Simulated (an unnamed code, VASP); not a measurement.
MgZn3O4: VASP beside the unnamed code

```
Mg Zn O
1.0
     4.31330    0.00000    0.00000
     0.00000    4.31330    0.00000
     0.00000    0.00000    4.31330
Mg Zn O
1 3 4
Cartesian
  0.0000 0.0000 0.0000
  2.1567 0.0000 2.1567
  2.1567 2.1567 0.0000
  0.0000 2.1567 2.1567
  0.0000 2.1567 0.0000
  2.1567 2.1567 2.1567
  0.0000 0.0000 2.1567
  2.1567 0.0000 0.0000
```

Alike in both runs: functional PBE; k mesh 4 × 4 × 4; occupations gaussian, width 0.1 eV; no spin polarisation.

The unnamed code relaxed the structure, and its values are those at the end. VASP's run is a single point on that final structure, the one shown.

|  | VASP | unnamed code |
| --- | --- | --- |
| version | VASP 6.6.1 | unnamed code |
| potentials or method | VASP PAW PBE potentials, release 64 (Mg, Zn, O), cutoff 520 eV | scalar-relativistic, plane waves, PAW |
| valence electrons in the cell | 62 | 70 |

The unnamed code gave:

```
gap on the k mesh at the Fermi level (eV) : 1.04
least direct gap on the mesh (eV)         : 2.27
pressure (GPa)                            : 0.0
```

Task: Estimate VASP's values.

Result: gap on the k mesh at the Fermi level (eV): 1.01; least direct gap on the mesh (eV): 2.24; pressure (GPa): 0.4.

With one functional, cell and mesh, what is left measures potentials, basis and numerics. VASP's potentials hold 62 valence electrons a cell and the unnamed code's 70, so a difference there can come from the potentials and not from the codes.

How long it took:

- unnamed code: 12 s of wall time on 1 thread of an Intel Xeon 6975P-C (Granite Rapids), started by `dft run input.yaml --threads 1 --pin off --max-ram 2560MiB --backend cpu --events-out ev --progress --plain --runs-dir out`.

Each time is that of a single run on a host shared with other jobs, which can slow it. The unnamed code's time covers its whole relaxation, of 7 steps. The unnamed code was a development build. These times show the scale of the cost.
